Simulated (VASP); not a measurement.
## Hf19H2Cl4O37: single point with revPBE+D3(BJ)

The system is Hf19H2Cl4O37, a slab with vacuum.

```
Hf O H Cl
1.0
    10.77631    0.00000    0.00000
     5.38815    9.33256    0.00000
     0.00000    0.00000   19.89941
Hf O H Cl
19 37 2 4
Direct
  0.88889 0.22222 0.16248
  0.22222 0.22222 0.16248
  0.55556 0.22222 0.16248
  0.88889 0.55556 0.16248
  0.22222 0.55556 0.16248
  0.55556 0.55556 0.16248
  0.88889 0.88889 0.16248
  0.22222 0.88889 0.16248
  0.55556 0.88889 0.16248
  0.99732 0.00049 0.30506
  0.33553 0.00077 0.30510
  0.66636 0.00058 0.30393
  0.99941 0.33454 0.30504
  0.32938 0.32793 0.30396
  0.67607 0.32809 0.30416
  0.99838 0.66775 0.30501
  0.32567 0.68014 0.31038
  0.66670 0.66791 0.30507
  0.41122 0.60989 0.52187
  0.10938 0.44387 0.34307
  0.46189 0.40884 0.35751
  0.78080 0.44330 0.34226
  0.09724 0.78617 0.34181
  0.44960 0.78768 0.34138
  0.77878 0.77589 0.34431
  0.11070 0.11188 0.34286
  0.44375 0.11000 0.34369
  0.77971 0.10995 0.34403
  0.00000 0.00000 0.19933
  0.33333 0.00000 0.19933
  0.66667 0.00000 0.19933
  0.00000 0.33333 0.19933
  0.33333 0.33333 0.19933
  0.66667 0.33333 0.19933
  0.00000 0.66667 0.19933
  0.33333 0.66667 0.19933
  0.66667 0.66667 0.19933
  0.88849 0.22213 0.26730
  0.22220 0.22265 0.26725
  0.55426 0.22504 0.26700
  0.88858 0.55651 0.26696
  0.23381 0.55177 0.27231
  0.54741 0.55174 0.27260
  0.88441 0.89035 0.26648
  0.22316 0.88661 0.26962
  0.55898 0.89032 0.26635
  0.77778 0.77778 0.12563
  0.11111 0.77778 0.12563
  0.44444 0.77778 0.12563
  0.77778 0.11111 0.12563
  0.11111 0.11111 0.12563
  0.44444 0.11111 0.12563
  0.77778 0.44444 0.12563
  0.11111 0.44444 0.12563
  0.44444 0.44444 0.12563
  0.33698 0.67110 0.42061
  0.30310 0.77309 0.42920
  0.44690 0.41500 0.40660
  0.29957 0.86734 0.52915
  0.35545 0.42224 0.50111
  0.65494 0.51088 0.49992
  0.39773 0.58901 0.63911
```

- Program: VASP 6.6.1
- Task: single point
- Functional: revPBE
- Dispersion: D3(BJ)
- Potentials or basis: VASP PAW PBE potentials, release 64 (Hf_pv, O, H, Cl)
- Cutoff: 520 eV
- k mesh: 1 × 1 × 1
- Occupations: gaussian, width 0.03 eV
- Spin: no spin polarisation

| Item | Value |
| --- | --- |
| Largest force | 1.195 eV/Å |
| Band gap on the k mesh | 4.38 eV |
| Dispersion energy per atom | -0.281 eV |

Forces on the atoms (eV/Å):
```
Hf   0.009 -0.022  0.073
Hf  -0.024 -0.025  0.062
Hf   0.012 -0.024  0.283
Hf  -0.001 -0.035  0.275
Hf   0.678  0.222  0.916
Hf  -0.683  0.210  0.958
Hf  -0.080  0.091  0.172
Hf   0.001 -0.570  0.483
Hf   0.082  0.090  0.167
Hf  -0.003 -0.019 -0.122
Hf   0.007 -0.020 -0.117
Hf  -0.001 -0.007 -0.147
Hf  -0.007  0.009 -0.126
Hf  -0.017 -0.021 -0.136
Hf   0.021 -0.012 -0.127
Hf  -0.004  0.017 -0.118
Hf   0.004  0.042 -0.126
Hf   0.003  0.016 -0.124
Hf  -0.014  0.015 -0.083
O    0.000 -0.009  0.007
O    0.005 -0.020 -0.026
O    0.001 -0.011 -0.008
O   -0.004  0.009 -0.008
O    0.013  0.011 -0.021
O   -0.003 -0.005  0.017
O    0.004  0.003  0.017
O   -0.010  0.010  0.010
O    0.004  0.009  0.013
O    0.134 -0.077  0.386
O   -0.130 -0.071  0.399
O    0.013  0.338 -0.086
O   -0.016 -0.044  0.295
O   -0.278  0.079  0.120
O    0.288  0.103  0.144
O    0.542 -0.276  0.564
O    0.005  0.302 -0.150
O   -0.558 -0.293  0.596
O   -0.014  0.008 -0.013
O    0.017  0.006 -0.014
O   -0.005 -0.011 -0.023
O    0.002  0.001 -0.016
O    0.004 -0.009 -0.001
O    0.003 -0.010 -0.002
O   -0.003  0.001 -0.019
O   -0.001 -0.009 -0.007
O    0.010 -0.001 -0.019
O    0.000 -0.063 -0.422
O   -0.072  0.003 -0.522
O    0.071  0.005 -0.520
O    0.050  0.033 -0.454
O    0.004  0.039 -0.487
O   -0.055  0.033 -0.452
O   -0.003 -0.001 -0.473
O    0.001 -0.005 -0.473
O    0.000 -0.037 -0.532
O    0.007 -0.034 -0.001
H   -0.002  0.028 -0.020
H    0.012  0.000 -0.013
Cl   0.009  0.039  0.010
Cl  -0.027 -0.020  0.013
Cl  -0.001 -0.001 -0.011
Cl   0.000 -0.010  0.036
```

Levels at points of the mesh, in eV from the valence-band top:
| k point | band 217 | band 218 | band 219 | band 220 | band 221 | band 222 | band 223 | band 224 | band 225 | band 226 |
| --- | --- | --- | --- | --- | --- | --- | --- | --- | --- | --- |
| (0.00, 0.00, 0.00) | -0.13 | -0.11 | -0.07 | -0.04 | 0.00 | 4.38 | 4.39 | 4.43 | 4.58 | 4.61 |

It took 18 min on 1 thread of Intel(R) Xeon(R) Platinum 8375C CPU @ 2.90GHz (Ice Lake) (shared host), peak memory 1.8 GiB.

Caveat: the k points lie up to 0.67 Å⁻¹ apart; there is no dipole correction, which matters where the two faces differ; the PAW data sets were made with another functional, which shifts forces and pressure a little; spin-orbit coupling is left out, which moves the levels of the heavy elements.
